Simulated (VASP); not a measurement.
# ZnPdF6 (R-3) in VASP: further runs

ZnPdF6 is run at these levels: LDA+U; tasks: single point.

Program: VASP 6.6.1. These are calculated values, not measurements. Logs are shortened: lines on timing, memory, paths and dates and some standing lists are left out, and cuts for length are marked.

## Step 1: The cell of the first run

Symmetry: R-3, No. 148, trigonal system. Conventional cell: a = 4.950 Å, b = 4.950 Å, c = 13.690 Å, α = 90.00°, β = 90.00°, γ = 120.00°. Zn (site symmetry -3) has 6 F at 2.07 Å within 2.7 Å. Pd (site symmetry -3) has 6 F at 1.85 Å within 2.5 Å. Within 3.1 Å of F (site symmetry 1) lie 1 Pd at 1.85 Å and 1 Zn at 2.07 Å and 12 F at 2.56 to 3.08 Å.

## Step 2: Single point, LDA+U, collinear spin

File INCAR:

```
PREC = Accurate
ENCUT = 520
EDIFF = 1E-6
ISMEAR = 0
SIGMA = 0.05
LREAL = False
LASPH = True
NELM = 150
ALGO = Normal
ISIF = 2
LWAVE = False
LCHARG = False
ISPIN = 2
MAGMOM = 0 4 0 0 0 0 0 0
LORBIT = 11
LMAXMIX = 4
LDAU = True
LDAUTYPE = 1
LDAUL = -1 2 -1
LDAUU = 0 6 0
LDAUJ = 0 0.9 0
LDAUPRINT = 1
GGA = CA
NBANDS = 46
```

File KPOINTS:

```
Automatic mesh
0
Gamma
  5 5 5
```

File POSCAR:

```
ZnPdF6
1.0
    2.4749988000      1.4289412200      4.5633300700
   -2.4749988000      1.4289412200      4.5633300700
    0.0000000000     -2.8578824400      4.5633300700
Zn Pd F
1 1 6
Direct
    0.5000000000      0.5000000000      0.5000000000
    0.0000000000      0.0000000000      0.0000000000
    0.2440000000      0.6240000000      0.9070000000
    0.9070000000      0.2440000000      0.6240000000
    0.6240000000      0.9070000000      0.2440000000
    0.7560000000      0.3760000000      0.0930000000
    0.0930000000      0.7560000000      0.3760000000
    0.3760000000      0.0930000000      0.7560000000
```

Potentials or basis: VASP PAW LDA potentials, release 64 (Zn, Pd, F).

Launch:

```bash
$ cat potpaw_LDA.64/Zn/POTCAR potpaw_LDA.64/Pd/POTCAR potpaw_LDA.64/F/POTCAR > POTCAR
$ mpirun -np 1 vasp_std > vasp.out
```

OUTCAR:

```text
PREC = Accurate
   ENCUT = 520
   EDIFF = 1E-6
   ISMEAR = 0
   LREAL = False
   LASPH = True
   NELM = 150
   ISIF = 2
   ISPIN = 2
   LORBIT = 11
   GGA = CA

 ion  position               nearest neighbor table
   1  0.500  0.500  0.500-   5 2.07   8 2.07   6 2.07   3 2.07   7 2.07   4 2.07
   2  0.000  0.000  0.000-   5 1.85   8 1.85   7 1.85   4 1.85   3 1.85   6 1.85
   3  0.244  0.624  0.907-   2 1.85   1 2.07
   4  0.907  0.244  0.624-   2 1.85   1 2.07
   5  0.624  0.907  0.244-   2 1.85   1 2.07
   6  0.756  0.376  0.093-   2 1.85   1 2.07
   7  0.093  0.756  0.376-   2 1.85   1 2.07
   8  0.376  0.093  0.756-   2 1.85   1 2.07

  LATTYP: Found a trigonal (rhomboedric) cell.
 ALAT       =     5.3843730738
 COS(alpha) =     0.5774192656

  Lattice vectors:

 A1 = (   2.4749988000,   1.4289412200,   4.5633300700)
 A2 = (  -2.4749988000,   1.4289412200,   4.5633300700)
 A3 = (   0.0000000000,  -2.8578824400,   4.5633300700)

Analysis of symmetry for initial positions (statically):
=====================================================================
 Subroutine PRICEL returns:
 Original cell was already a primitive cell.

 Routine SETGRP: Setting up the symmetry group for a
 trigonal (rhombohedral) supercell.

 Subroutine GETGRP returns: Found  6 space group operations
 (whereof  6 operations were pure point group operations)
 out of a pool of 12 trial point group operations.

The static configuration has the point symmetry S_6 .

Analysis of symmetry for dynamics (positions and initial velocities):
=====================================================================
 Subroutine PRICEL returns:
 Original cell was already a primitive cell.

 Routine SETGRP: Setting up the symmetry group for a
 trigonal (rhombohedral) supercell.

 Subroutine GETGRP returns: Found  6 space group operations
 (whereof  6 operations were pure point group operations)
 out of a pool of 12 trial point group operations.

The dynamic configuration has the point symmetry S_6 .

Analysis of structural, dynamic, and magnetic symmetry:
=====================================================================
 Subroutine PRICEL returns:
 Original cell was already a primitive cell.

 Routine SETGRP: Setting up the symmetry group for a
 trigonal (rhombohedral) supercell.

 Subroutine GETGRP returns: Found  6 space group operations
 (whereof  6 operations were pure point group operations)
 out of a pool of 12 trial point group operations.

The overall configuration has the point symmetry S_6 .

 Subroutine INISYM returns: Found  6 space group operations
 (whereof  6 operations are pure point group operations),
 and found     1 'primitive' translations

----------------------------------------------------------------------------------------

                                     Primitive cell

  volume of cell :      96.8328

  direct lattice vectors                    reciprocal lattice vectors
     2.474998800  1.428941220  4.563330070     0.202020300  0.116636475  0.073046071
    -2.474998800  1.428941220  4.563330070    -0.202020300  0.116636475  0.073046071
     0.000000000 -2.857882440  4.563330070     0.000000000 -0.233272950  0.073046071

  length of vectors
     5.384373074  5.384373074  5.384373071     0.244442217  0.244442217  0.244442217

  position of ions in fractional coordinates (direct lattice)
     0.500000000  0.500000000  0.500000000
     0.000000000  0.000000000  0.000000000
     0.244000000  0.624000000  0.907000000
     0.907000000  0.244000000  0.624000000
     0.624000000  0.907000000  0.244000000
     0.756000000  0.376000000  0.093000000
     0.093000000  0.756000000  0.376000000
     0.376000000  0.093000000  0.756000000

[... 110 lines left out ...]
   LHFCALC =     F    Hartree Fock is set to
   AEXX    =    0.0000 exact exchange contribution
   IVDW    =     0    specifies the selected vdW correction
   LEPSILON=     F    determine dielectric tensor
   LRPA    =     F    only Hartree local field effects (RPA)
 spin polarized calculation
 Gauss-broadening in eV      SIGMA  =   0.05
  energy-cutoff  :      520.00
  volume of cell :       96.83
 maximum number of plane-waves:      2624
   NGX = 21   NGY = 21   NGZ = 21

 number of electron      63.9999982 magnetization       0.0025357

atom =   2  type =  2  l = 2

 onsite density matrix

spin component  1

  0.9004 -0.1892  0.0000  0.0499 -0.0000
 -0.1892  0.7690 -0.0000  0.0000  0.0499
  0.0000 -0.0000  1.0403 -0.0000 -0.0000
  0.0499  0.0000 -0.0000  0.7690  0.1892
 -0.0000  0.0499 -0.0000  0.1892  0.9004

spin component  2

  0.9006 -0.1892  0.0000  0.0499 -0.0000
 -0.1892  0.7691 -0.0000  0.0000  0.0499
  0.0000 -0.0000  1.0404 -0.0000 -0.0000
  0.0499  0.0000 -0.0000  0.7691  0.1892
 -0.0000  0.0499 -0.0000  0.1892  0.9006

 occupancies and eigenvectors

  o =  0.6283  v =  0.5644  0.8120 -0.0000 -0.0000 -0.1489  0.0000  0.0000  0.0000  0.0000  0.0000      0.0000  0.0000  0.0000  0.0000  0.0000  0.0000  0.0000  0.0000  0.0000  0.0000
  o =  0.6283  v =  0.1489 -0.0000  0.0000 -0.8120  0.5644  0.0000  0.0000  0.0000  0.0000  0.0000      0.0000  0.0000  0.0000  0.0000  0.0000  0.0000  0.0000  0.0000  0.0000  0.0000
  o =  0.6285  v =  0.0000  0.0000  0.0000  0.0000  0.0000  0.5644  0.8120 -0.0000 -0.0000 -0.1489      0.0000  0.0000  0.0000  0.0000  0.0000  0.0000  0.0000  0.0000  0.0000  0.0000
  o =  0.6285  v =  0.0000  0.0000  0.0000  0.0000  0.0000  0.1489 -0.0000  0.0000 -0.8120  0.5644      0.0000  0.0000  0.0000  0.0000  0.0000  0.0000  0.0000  0.0000  0.0000  0.0000
  o =  1.0403  v =  0.0000 -0.0000 -1.0000 -0.0000 -0.0000  0.0000  0.0000  0.0000  0.0000  0.0000      0.0000  0.0000  0.0000  0.0000  0.0000  0.0000  0.0000  0.0000  0.0000  0.0000
  o =  1.0404  v =  0.0000  0.0000  0.0000  0.0000  0.0000  0.0000 -0.0000 -1.0000 -0.0000 -0.0000      0.0000  0.0000  0.0000  0.0000  0.0000  0.0000  0.0000  0.0000  0.0000  0.0000
  o =  1.0411  v =  0.7851 -0.5837  0.0000  0.0000 -0.2072  0.0000  0.0000  0.0000  0.0000  0.0000      0.0000  0.0000  0.0000  0.0000  0.0000  0.0000  0.0000  0.0000  0.0000  0.0000
  o =  1.0411  v = -0.2072 -0.0000  0.0000 -0.5837 -0.7851  0.0000  0.0000  0.0000  0.0000  0.0000      0.0000  0.0000  0.0000  0.0000  0.0000  0.0000  0.0000  0.0000  0.0000  0.0000
  o =  1.0412  v =  0.0000  0.0000  0.0000  0.0000  0.0000  0.7851 -0.5837  0.0000  0.0000 -0.2071      0.0000  0.0000  0.0000  0.0000  0.0000  0.0000  0.0000  0.0000  0.0000  0.0000
  o =  1.0412  v =  0.0000  0.0000  0.0000  0.0000  0.0000 -0.2071 -0.0000  0.0000 -0.5837 -0.7851      0.0000  0.0000  0.0000  0.0000  0.0000  0.0000  0.0000  0.0000  0.0000  0.0000

 number of electron      63.9999982 magnetization      -0.0005858

 Free energy of the ion-electron system (eV)
  ---------------------------------------------------
  ext. energy  EPLUGINS =         0.00000000
  ---------------------------------------------------
  free energy    TOTEN  =       -33.08537600 eV

  energy without entropy =      -33.08537600  energy(sigma->0) =      -33.08537600

 E-fermi :  -1.1960     XC(G=0): -10.6723

 val. band max:       -1.4891987764   @ k =   0.4000   0.4000   0.0000
 cond. band min:       1.2264792142   @ k =   0.4000   0.4000   0.0000
 fundamental gap:      2.7156779906
 Fermi energy:        -1.1959928576

 spin component 1

 k-point     1 :       0.0000    0.0000    0.0000
  band No.  band energies     occupation
      1     -22.8504      1.00000
      2     -22.2316      1.00000
      3     -22.2316      1.00000
      4     -21.8923      1.00000
      5     -21.8410      1.00000
      6     -21.8410      1.00000
[... 1070 lines left out ...]
     43      14.4407      0.00000
     44      14.7695      0.00000
 Fermi energy:        -1.1959928576

 spin component 2

 k-point     1 :       0.0000    0.0000    0.0000
  band No.  band energies     occupation
      1     -22.8504      1.00000
      2     -22.2317      1.00000
      3     -22.2317      1.00000
      4     -21.8923      1.00000
      5     -21.8410      1.00000
      6     -21.8410      1.00000
[... 1070 lines left out ...]
     43      14.4407      0.00000
     44      14.7695      0.00000
 [bands above 44 left out]

------------------------ aborting loop because EDIFF is reached ----------------------------------------

  FORCE on cell =-STRESS in cart. coord.  units (eV):
  Direction    XX          YY          ZZ          XY          YZ          ZX
  --------------------------------------------------------------------------------------
  -------------------------------------------------------------------------------------
  Total       -1.5881379     -1.5881379     -1.8225243     -0.0000006      0.0000000      0.0000000
  in kB      -26.2770311    -26.2770310    -30.1551450     -0.0000095      0.0000000      0.0000000
  external PRESSURE =     -27.5697357 kB  Pullay stress =       0.0000000 kB

 VOLUME and BASIS-vectors are now :
 -----------------------------------------------------------------------------
  energy-cutoff  :      520.00
  volume of cell :       96.83
      direct lattice vectors                 reciprocal lattice vectors
     2.474998800  1.428941220  4.563330070     0.202020300  0.116636475  0.073046071
    -2.474998800  1.428941220  4.563330070    -0.202020300  0.116636475  0.073046071
     0.000000000 -2.857882440  4.563330070     0.000000000 -0.233272950  0.073046071

 POSITION                                       TOTAL-FORCE (eV/Angst)
 -----------------------------------------------------------------------------------
      0.00000      0.00000      6.84500         0.000000      0.000000     -0.000000
      0.00000      0.00000      0.00000         0.000000      0.000000     -0.000000
     -0.94050     -1.35178      8.09991         0.574151      0.296797     -0.823093
      1.64092     -0.13861      8.09991        -0.544109      0.348831     -0.823093
     -0.70042      1.49039      8.09991        -0.030042     -0.645628     -0.823093
      0.94050      1.35178      5.59008        -0.574151     -0.296797      0.823093
     -1.64092      0.13861      5.59008         0.544109     -0.348831      0.823093
      0.70042     -1.49039      5.59008         0.030042      0.645628      0.823093
 -----------------------------------------------------------------------------------
    total drift:                               -0.000000      0.000000      0.000000

  FREE ENERGIE OF THE ION-ELECTRON SYSTEM (eV)
  ---------------------------------------------------
  free  energy   TOTEN  =       -33.0853760009 eV

  energy  without entropy=      -33.0853760009  energy(sigma->0) =      -33.08537600

 total charge

# of ion       s       p       d       tot
------------------------------------------
    1        0.317   0.313   9.899  10.529
    2        0.542   1.061   8.676  10.279
    3        1.732   4.307   0.000   6.038
    4        1.732   4.307   0.000   6.038
    5        1.732   4.307   0.000   6.038
    6        1.732   4.307   0.000   6.038
    7        1.732   4.307   0.000   6.038
    8        1.732   4.307   0.000   6.038
--------------------------------------------------
tot         11.249  27.214  18.574  57.037

 magnetization (x)

# of ion       s       p       d       tot
------------------------------------------
    1        0.000   0.000   0.000   0.000
    2        0.000  -0.000  -0.000  -0.000
    3       -0.000   0.000   0.000   0.000
    4       -0.000   0.000   0.000   0.000
    5       -0.000   0.000   0.000   0.000
    6       -0.000   0.000   0.000   0.000
    7       -0.000   0.000   0.000   0.000
    8       -0.000   0.000   0.000   0.000
--------------------------------------------------
tot          0.000   0.000  -0.000  -0.000
```

Wall time 2.8 min (1 thread of AMD EPYC 9R45 (Zen 5), shared host); peak memory 0.28 GiB.

What came out:

```yaml
Free_energy: -33.0854 eV
Pressure: -2.8 GPa
Largest_force: 1.047 eV/Å
Band_gap_on_the_k_mesh: 2.72 eV
Net_moment: 0.00 μB per cell
Valence_electrons_inside_the_program's_atomic_spheres: Zn 10.53; Pd 10.28; F 6.04
```

Forces on the atoms (eV/Å):
```
Zn   0.000  0.000  0.000
Pd   0.000  0.000  0.000
F    0.574  0.297 -0.823
F   -0.544  0.349 -0.823
F   -0.030 -0.646 -0.823
F   -0.574 -0.297  0.823
F    0.544 -0.349  0.823
F    0.030  0.646  0.823
```

Levels at points of the mesh, in eV from the valence-band top:
Spin up:
| k point | band 28 | band 29 | band 30 | band 31 | band 32 | band 33 | band 34 | band 35 | band 36 | band 37 |
| --- | --- | --- | --- | --- | --- | --- | --- | --- | --- | --- |
| (0.00, 0.00, 0.00) | -1.00 | -1.00 | -0.83 | -0.20 | -0.20 | 3.47 | 3.47 | 5.54 | 11.63 | 11.88 |
Spin down:
```
           k point  band 30  band 31  band 32  band 33  band 34  band 35
(0.00, 0.00, 0.00)    -0.83    -0.20    -0.20     3.46     3.46     5.54
```

Eigenvalues of the final occupation matrices:
| site | spin | trace | eigenvalues |
| --- | --- | --- | --- |
| site 2 d | 1 | 4.38 | 0.63 0.63 1.04 1.04 1.04 |
| site 2 d | 2 | 4.38 | 0.63 0.63 1.04 1.04 1.04 |

Caveat: forces of over 1 eV/Å act on the atoms, so gaps and moduli don't describe the material at rest. A k mesh can miss the band edges.

## Step 3: Single point, LDA+U, collinear spin, zero start

File INCAR:

```
SYSTEM = ZnPdF6
PREC = Accurate
ENCUT = 520
EDIFF = 1E-7
ISMEAR = 0
SIGMA = 0.05
LREAL = .FALSE.
LASPH = .TRUE.
NELM = 150
ALGO = Normal
ISIF = 2
LWAVE = .FALSE.
LCHARG = .TRUE.
ISPIN = 2
MAGMOM = 0 0 0 0 0 0 0 0
LORBIT = 11
LMAXMIX = 4
LDAU = .TRUE.
LDAUTYPE = 1
LDAUL = -1 2 -1
LDAUU = 0 6 0
LDAUJ = 0 0.9 0
LDAUPRINT = 1
GGA = CA
LELF = .TRUE.
LVHAR = .TRUE.
NBANDS = 46
```

File KPOINTS:

```
regular mesh
0
G
  5 5 5
  0 0 0
```

POSCAR is that of step 2.

Potentials or basis: VASP PAW LDA potentials, release 64 (Zn, Pd, F).

Launch:

```bash
$ cat potpaw_LDA.64/Zn/POTCAR potpaw_LDA.64/Pd/POTCAR potpaw_LDA.64/F/POTCAR > POTCAR
$ mpirun -np 1 vasp_std > vasp.out
```

OUTCAR:

```text
SYSTEM = ZnPdF6
   PREC = Accurate
   ENCUT = 520
   EDIFF = 1E-7
   ISMEAR = 0
   LREAL = .FALSE.
   LASPH = .TRUE.
   NELM = 150
   ISIF = 2
   ISPIN = 2
   LORBIT = 11
   GGA = CA

 ion  position               nearest neighbor table
   1  0.500  0.500  0.500-   5 2.07   8 2.07   6 2.07   3 2.07   7 2.07   4 2.07
   2  0.000  0.000  0.000-   5 1.85   8 1.85   7 1.85   4 1.85   3 1.85   6 1.85
   3  0.244  0.624  0.907-   2 1.85   1 2.07
   4  0.907  0.244  0.624-   2 1.85   1 2.07
   5  0.624  0.907  0.244-   2 1.85   1 2.07
   6  0.756  0.376  0.093-   2 1.85   1 2.07
   7  0.093  0.756  0.376-   2 1.85   1 2.07
   8  0.376  0.093  0.756-   2 1.85   1 2.07

  LATTYP: Found a trigonal (rhomboedric) cell.
 ALAT       =     5.3843730738
[... 2445 lines left out ...]
     -0.70042      1.49039      8.09991        -0.029966     -0.645966     -0.823284
      0.94050      1.35178      5.59008        -0.574406     -0.297031      0.823284
     -1.64092      0.13861      5.59008         0.544440     -0.348935      0.823284
      0.70042     -1.49039      5.59008         0.029966      0.645966      0.823284
 -----------------------------------------------------------------------------------
    total drift:                               -0.000000      0.000000      0.000000

  FREE ENERGIE OF THE ION-ELECTRON SYSTEM (eV)
  ---------------------------------------------------
  free  energy   TOTEN  =       -33.0853765733 eV

  energy  without entropy=      -33.0853765733  energy(sigma->0) =      -33.08537657

 total charge

# of ion       s       p       d       tot
------------------------------------------
    1        0.317   0.313   9.899  10.529
    2        0.542   1.061   8.676  10.279
    3        1.732   4.307   0.000   6.038
    4        1.732   4.307   0.000   6.038
    5        1.732   4.307   0.000   6.038
    6        1.732   4.307   0.000   6.038
    7        1.732   4.307   0.000   6.038
    8        1.732   4.307   0.000   6.038
--------------------------------------------------
tot         11.249  27.213  18.574  57.037

 magnetization (x)

# of ion       s       p       d       tot
------------------------------------------
    1       -0.000  -0.000   0.000  -0.000
    2        0.000  -0.000   0.000   0.000
    3        0.000  -0.000   0.000  -0.000
    4        0.000  -0.000   0.000  -0.000
    5        0.000  -0.000   0.000  -0.000
    6        0.000  -0.000   0.000  -0.000
    7        0.000  -0.000   0.000  -0.000
    8        0.000  -0.000   0.000  -0.000
--------------------------------------------------
tot         -0.000  -0.000   0.000  -0.000
```

stdout:

```text
POSCAR found type information on POSCAR ZnPdF
 POSCAR found :  3 types and       8 ions
 scaLAPACK will be used
 LDA part: xc-table for (Slater(with rela. corr.)+CA(PZ))
 , standard interpolation
 POSCAR, INCAR and KPOINTS ok, starting setup
 FFT: planning ... GRIDC
 FFT: planning ... GRID_SOFT
 FFT: planning ... GRID
 WAVECAR not read
 entering main loop
```

Wall time 2.4 min (1 thread of AMD EPYC 9R45 (Zen 5), shared host); peak memory 0.28 GiB.

Results:

- Free energy: -33.0854 eV
- Pressure: -2.8 GPa
- Largest force: 1.047 eV/Å
- Band gap on the k mesh: 2.72 eV
- Net moment: 0.00 μB per cell
- Valence electrons inside the program's atomic spheres: Zn 10.53; Pd 10.28; F 6.04

Forces in eV/Å, atoms in the order of the input:
```
Zn   0.000  0.000  0.000
Pd   0.000  0.000  0.000
F    0.574  0.297 -0.823
F   -0.544  0.349 -0.823
F   -0.030 -0.646 -0.823
F   -0.574 -0.297  0.823
F    0.544 -0.349  0.823
F    0.030  0.646  0.823
```

Stress tensor (GPa, compression positive):
```
-2.66  0.00  0.00
 0.00 -2.66  0.00
 0.00  0.00 -3.05
```

Eigenvalues of the final occupation matrices:
```tsv
site	spin	trace	eigenvalues
site 2 d	1	4.38	0.63 0.63 1.04 1.04 1.04
site 2 d	2	4.38	0.63 0.63 1.04 1.04 1.04
```

Caveat: forces of over 1 eV/Å act on the atoms, so gaps and moduli don't describe the material at rest. A k mesh can miss the band edges.
